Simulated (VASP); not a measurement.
# Li3ZrO (Pm-3m) in VASP: notebook, part 2 of 3

VASP 6.6.1.

## 3. Relaxation of cell and atoms, PBE

This run uses another cell than the first one, of 9.67 Å³/atom.

Contents of INCAR:

```
SYSTEM = Li3ZrO
PREC     = Accurate       ! precision mode
ENCUT    = 750            ! plane-wave cutoff, eV
EDIFF    = 1E-7           ! SCF threshold, eV
ISMEAR   = 0              ! smearing method
SIGMA    = 0.2            ! smearing width, eV
LREAL    = .False.        ! projectors in reciprocal space
LASPH    = .True.         ! aspherical terms in the spheres
NELM     = 120            ! most SCF steps
ALGO     = Normal         ! electronic algorithm
ISIF     = 3              ! what is computed and relaxed
LWAVE    = .False.        ! write WAVECAR
LCHARG   = .False.        ! write CHGCAR
GGA      = PE             ! functional
IBRION   = 2              ! ionic algorithm
NSW      = 36             ! ionic steps
EDIFFG   = -0.08          ! ionic threshold
GGA_COMPAT= .False.      
NELMIN   = 4
```

Contents of KPOINTS:

```
Automatic mesh
0
Gamma
  5 5 5
  0 0 0
```

Contents of POSCAR:

```
Li3ZrO
1.0
    3.6428663200      0.0000000000      0.0000000000
    0.0000000000      3.6428663200      0.0000000000
    0.0000000000      0.0000000000      3.6428663200
Li Zr O
3 1 1
Direct
    0.5000000000      0.0000000000      0.0000000000
    0.0000000000      0.5000000000      0.0000000000
    0.0000000000      0.0000000000      0.5000000000
    0.0000000000      0.0000000000      0.0000000000
    0.5000000000      0.5000000000      0.5000000000
```

Potentials or basis: VASP PAW PBE potentials, release 64 (Li_sv, Zr_sv, O).

On the command line:

```
$ cat potpaw_PBE.64/Li_sv/POTCAR potpaw_PBE.64/Zr_sv/POTCAR potpaw_PBE.64/O/POTCAR > POTCAR
$ mpirun -np 1 vasp_std > vasp.out
```

OUTCAR:

```text
SYSTEM = Li3ZrO
   PREC = Accurate
   ENCUT = 750
   EDIFF = 1E-7
   ISMEAR = 0
   LREAL = .False.
   LASPH = .True.
   NELM = 120
   ISIF = 3
   GGA = PE
   IBRION = 2
   NSW = 36
   EDIFFG = -0.08
   NELMIN = 4

 ion  position               nearest neighbor table
   1  0.500  0.000  0.000-   4 1.82   4 1.82   2 2.58   3 2.58   2 2.58   2 2.58   3 2.58   3 2.58
                             3 2.58   2 2.58
   2  0.000  0.500  0.000-   4 1.82   4 1.82   1 2.58   3 2.58   1 2.58   3 2.58   3 2.58   3 2.58
                             1 2.58   1 2.58
   3  0.000  0.000  0.500-   4 1.82   4 1.82   1 2.58   1 2.58   2 2.58   2 2.58   2 2.58   2 2.58
                             1 2.58   1 2.58
   4  0.000  0.000  0.000-   1 1.82   2 1.82   3 1.82   3 1.82   2 1.82   1 1.82
   5  0.500  0.500  0.500-

  LATTYP: Found a simple cubic cell.
 ALAT       =     3.6428663200

  Lattice vectors:

 A1 = (   3.6428663200,   0.0000000000,   0.0000000000)
 A2 = (   0.0000000000,   3.6428663200,   0.0000000000)
 A3 = (   0.0000000000,   0.0000000000,   3.6428663200)

Analysis of symmetry for initial positions (statically):
=====================================================================
 Subroutine PRICEL returns:
 Original cell was already a primitive cell.

 Routine SETGRP: Setting up the symmetry group for a
 simple cubic supercell.

 Subroutine GETGRP returns: Found 48 space group operations
 (whereof 48 operations were pure point group operations)
 out of a pool of 48 trial point group operations.

The static configuration has the point symmetry O_h .

Analysis of symmetry for dynamics (positions and initial velocities):
=====================================================================
 Subroutine PRICEL returns:
 Original cell was already a primitive cell.

 Routine SETGRP: Setting up the symmetry group for a
 simple cubic supercell.

 Subroutine GETGRP returns: Found 48 space group operations
 (whereof 48 operations were pure point group operations)
 out of a pool of 48 trial point group operations.

The dynamic configuration has the point symmetry O_h .

 Subroutine INISYM returns: Found 48 space group operations
 (whereof 48 operations are pure point group operations),
 and found     1 'primitive' translations

----------------------------------------------------------------------------------------

                                     Primitive cell

  volume of cell :      48.3426

  direct lattice vectors                    reciprocal lattice vectors
     3.642866320  0.000000000  0.000000000     0.274509112  0.000000000  0.000000000
     0.000000000  3.642866320  0.000000000     0.000000000  0.274509112  0.000000000
     0.000000000  0.000000000  3.642866320     0.000000000  0.000000000  0.274509112

  length of vectors
     3.642866320  3.642866320  3.642866320     0.274509112  0.274509112  0.274509112

  position of ions in fractional coordinates (direct lattice)
     0.500000000  0.000000000  0.000000000
     0.000000000  0.500000000  0.000000000
     0.000000000  0.000000000  0.500000000
     0.000000000  0.000000000  0.000000000
     0.500000000  0.500000000  0.500000000

  ion indices of the primitive-cell ions
   primitive index   ion index
                 1           1
                 2           2
                 3           3
                 4           4
                 5           5

----------------------------------------------------------------------------------------

 KPOINTS: Automatic mesh

Automatic generation of k-mesh.
 Grid dimensions read from file:
 generate k-points for:    5    5    5

 Generating k-lattice:

  Cartesian coordinates                     Fractional coordinates (reciprocal lattice)
     0.054901822  0.000000000  0.000000000     0.200000000  0.000000000  0.000000000
     0.000000000  0.054901822  0.000000000     0.000000000  0.200000000  0.000000000
     0.000000000  0.000000000  0.054901822     0.000000000  0.000000000  0.200000000

  Length of vectors
     0.054901822  0.054901822  0.054901822

  Shift w.r.t. Gamma in fractional coordinates (k-lattice)
     0.000000000  0.000000000  0.000000000

 Subroutine IBZKPT returns following result:
 ===========================================

 Found     10 irreducible k-points:

 Following reciprocal coordinates:
            Coordinates               Weight
  0.000000  0.000000  0.000000      1.000000
  0.200000  0.000000  0.000000      6.000000
  0.400000  0.000000  0.000000      6.000000
  0.200000  0.200000  0.000000     12.000000
  0.400000  0.200000  0.000000     24.000000
  0.400000  0.400000  0.000000     12.000000
  0.200000  0.200000  0.200000      8.000000
  0.400000  0.200000  0.200000     24.000000
  0.400000  0.400000  0.200000     24.000000
  0.400000  0.400000  0.400000      8.000000
   k-points           NKPTS =     10   k-points in BZ     NKDIM =     10   number of bands    NBANDS=     17
   number of dos      NEDOS =    301   number of ions     NIONS =      5
   total plane-waves  NPLWV =  46656
   dimension x,y,z NGX =    36 NGY =   36 NGZ =   36
   dimension x,y,z NGXF=    72 NGYF=   72 NGZF=   72
   ions per type =               3   1   1
   NGX,Y,Z   is equivalent  to a cutoff of  16.43, 16.43, 16.43 a.u.
   NGXF,Y,Z  is equivalent  to a cutoff of  32.86, 32.86, 32.86 a.u.
 SYSTEM =  Li3ZrO
   PREC   = accura    normal or accurate (medium, high low for compatibility)
   ISTART =      0    job   : 0-new  1-cont  2-samecut
   ICHARG =      2    charge: 1-file 2-atom 10-const
   ISPIN  =      1    spin polarized calculation?
   LNONCOLLINEAR =      F non collinear calculations
   LSORBIT =      F    spin-orbit coupling
   LASPH  =      T    aspherical Exc in radial PAW
   ENCUT  =  750.0 eV  55.12 Ry    7.42 a.u.   8.13  8.13  8.13*2*pi/ulx,y,z
   NELM   =    120;   NELMIN=  4; NELMDL= -5     # of ELM steps
   EDIFF  = 0.1E-06   stopping-criterion for ELM
   LREAL  =      F    real-space projection
   EDIFFG = -.8E-01   stopping-criterion for IOM
   NSW    =     36    number of steps for IOM
   IBRION =      2    ionic relax: 0-MD 1-quasi-New 2-CG
   NFREE  =      1    steps in history (QN), initial steepest desc. (CG)
   ISIF   =      3    stress and relaxation
   ISYM   =      2    0-nonsym 1-usesym 2-fastsym
   POTIM  = 0.5000    time-step for ionic-motion
   TEBEG  =    0.0;   TEEND  =   0.0 temperature during run
   PSTRESS=    0.0 pullay stress
   NELECT =      27.0000    total number of electrons
   NUPDOWN=      -1.0000    fix difference up-down
   EMIN   =  10.00;   EMAX   =-10.00  energy-range for DOS
   EFERMI =   0.00;   METHOD = LEGACY
   ISMEAR =     0;   SIGMA  =   0.20  broadening in eV -4-tet -1-fermi 0-gaus
   EFERMI_NEDOS =   21; number of points for ismear=-14 and -15
   IALGO  =     38    algorithm
   IMIX   =      4    mixing-type and parameters
     AMIX     =   0.40;   BMIX     =  1.00
     AMIX_MAG =   1.60;   BMIX_MAG =  1.00
  volume/ion in A,a.u.               =       9.67        65.25
  Fermi-wavevector in a.u.,A,eV,Ry     =   1.348195  2.547720 24.730370  1.817631
  Thomas-Fermi vector in A             =   2.475884
   LORBIT       =      0    0 simple, 1 ext, 2 COOP (PROOUT), +10 PAW based schemes
   GGA     = PE    functional components
   LHFCALC =     F    Hartree Fock is set to
   AEXX    =    0.0000 exact exchange contribution
   IVDW    =     0    specifies the selected vdW correction
   LEPSILON=     F    determine dielectric tensor
   LRPA    =     F    only Hartree local field effects (RPA)
 conjugate gradient relaxation of ions
 non-spin polarized calculation
 Gauss-broadening in eV      SIGMA  =   0.20
  energy-cutoff  :      750.00
  volume of cell :       48.34
 maximum number of plane-waves:      2301
 NGX is ok and might be reduce to    36

--------------------------------------- Ionic step        1  -------------------------------------------

 number of electron      27.0000000 magnetization

 Free energy of the ion-electron system (eV)
  ---------------------------------------------------
  ext. energy  EPLUGINS =         0.00000000
  ---------------------------------------------------
  free energy    TOTEN  =        -3.59201555 eV

  energy without entropy =       -3.46586173  energy(sigma->0) =       -3.52893864

 E-fermi :   7.5598     XC(G=0): -10.8714

 val. band max:        7.4030582799   @ k =   0.4000   0.2000   0.0000
 cond. band min:       7.5967708456   @ k =   0.4000   0.4000   0.4000
 fundamental gap:      0.1937125657
 Fermi energy:         7.5597955642

 k-point     1 :       0.0000    0.0000    0.0000
  band No.  band energies     occupation
      1     -43.3709      2.00000
      2     -41.6467      2.00000
      3     -41.6467      2.00000
      4     -39.6256      2.00000
      5     -20.1124      2.00000
      6     -20.1124      2.00000
[... 756 lines left out ...]
  energy  without entropy=       -9.4741431407  energy(sigma->0) =       -9.61620264

--------------------------------------- Ionic step        5  -------------------------------------------

 number of electron      27.0000068 magnetization

 Free energy of the ion-electron system (eV)
  ---------------------------------------------------
  ext. energy  EPLUGINS =         0.00000000
  ---------------------------------------------------
  free energy    TOTEN  =       -10.45519939 eV

  energy without entropy =      -10.20414542  energy(sigma->0) =      -10.32967241

 E-fermi :   0.5895     XC(G=0):  -7.2375

 val. band max:        0.5514703484   @ k =   0.4000   0.2000   0.2000
 cond. band min:       0.5985138428   @ k =   0.4000   0.2000   0.0000
 fundamental gap:      0.0470434944
 Fermi energy:         0.5894934254

 k-point     1 :       0.0000    0.0000    0.0000
  band No.  band energies     occupation
      1     -48.6237      2.00000
      2     -46.5656      2.00000
      3     -46.5656      2.00000
      4     -46.5554      2.00000
      5     -26.7439      2.00000
      6     -26.7439      2.00000
[... 221 lines left out ...]
  FREE ENERGIE OF THE ION-ELECTRON SYSTEM (eV)
  ---------------------------------------------------
  free  energy   TOTEN  =       -10.4551993943 eV

  energy  without entropy=      -10.2041454226  energy(sigma->0) =      -10.32967241

 reached required accuracy - stopping structural energy minimisation
```

It took 1.9 min on 1 thread of Intel Xeon (Emerald Rapids), shared host; peak memory 0.22 GiB.

What came out:

* Free energy: -10.4552 eV
* Relaxed volume: 25.08 Å³/atom
* Relaxed cell: a = 5.006 Å, b = 5.006 Å, c = 5.006 Å, α = 90.00°, β = 90.00°, γ = 90.00°
* Space group after relaxing (to 0.1 Å): Pm-3m (No. 221)
* Energy gained by relaxing: 1372.6 meV/atom
* Ionic steps: 5
* Pressure after relaxing: 0.0 GPa
* Band gap on the k mesh: zero (an odd number of electrons rules out a gap without spin polarisation)

The path:
```csv
step,energy change (eV),largest force (eV/Å),pressure (GPa),volume (Å³)
1,0.0000,0.0000,55.91,48.34
2,-4.6810,0.0000,14.46,76.00
3,-6.3488,0.0000,7.04,100.02
4,-6.1662,0.0000,-5.35,162.24
5,-6.8632,0.0000,0.01,125.42
```

Final structure:
```cif
data_structure
_symmetry_space_group_name_H-M 'P 1'
_symmetry_Int_Tables_number 1
_cell_length_a 5.0056
_cell_length_b 5.0056
_cell_length_c 5.0056
_cell_angle_alpha 90.000
_cell_angle_beta 90.000
_cell_angle_gamma 90.000
_cell_volume 125.42
loop_
_atom_site_label
_atom_site_type_symbol
_atom_site_fract_x
_atom_site_fract_y
_atom_site_fract_z
_atom_site_occupancy
Li1 Li 0.50000 0.00000 0.00000 1
Li2 Li 0.00000 0.50000 0.00000 1
Li3 Li 0.00000 0.00000 0.50000 1
Zr1 Zr 0.00000 0.00000 0.00000 1
O1 O 0.50000 0.50000 0.50000 1
```

Caveat: the volume moved by over 15 % at a fixed basis, so the end points are rough; the highest band is partly filled, so the run has too few bands.

(Continued in part 3 of 3.)

The gap in the log of VASP goes by the Fermi energy; the results here count the filled bands.